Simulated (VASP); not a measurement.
## AlGaN2: G0W0 quasiparticle levels with LDA

AlGaN2:

```
Al Ga N
1.0
     3.14342    0.00000    0.00000
    -1.57171    2.72229    0.00000
     0.00000    0.00000    5.09298
Al Ga N
1 1 2
Direct
  0.00000 0.00000 0.99933
  0.66667 0.33333 0.49733
  0.66667 0.33333 0.11218
  0.00000 0.00000 0.62757
```

```json
{
 "Program": "VASP 6.6.1",
 "Task": "G0W0 quasiparticle levels",
 "Functional": "LDA",
 "Potentials or basis": "VASP PAW LDA potentials, release 64 (Al_GW, Ga_d_GW, N_GW)",
 "Cutoff": "500 eV",
 "k mesh": "6 × 6 × 4",
 "Occupations": "gaussian, width 0.01 eV",
 "Spin": "no spin polarisation",
 "Dipole correction": "no",
 "GW scheme": "G0W0",
 "GW iterations": "1",
 "Cutoff of the response function": "140",
 "Frequency points": "96",
 "Empty bands": "163",
 "Further INCAR settings": "ALGO = EVGW0; EDIFF = 1e-08; NBANDS = 176"
}
```

The quasiparticle gap is 4.33 eV and the least direct quasiparticle gap is 4.33 eV. The band gap of the starting levels on the mesh is 2.92 eV. The least direct gap of the starting levels on the mesh is 2.92 eV.

Wall time 24 min on 1 thread of Intel(R) Xeon(R) 6975P-C (Granite Rapids), with other jobs on the host, peak memory 0.93 GiB.

Caveat: the k points lie up to 0.38 Å⁻¹ apart; bands, screening cutoff and mesh are small and nothing is extrapolated, so the quasiparticle values aren't converged.
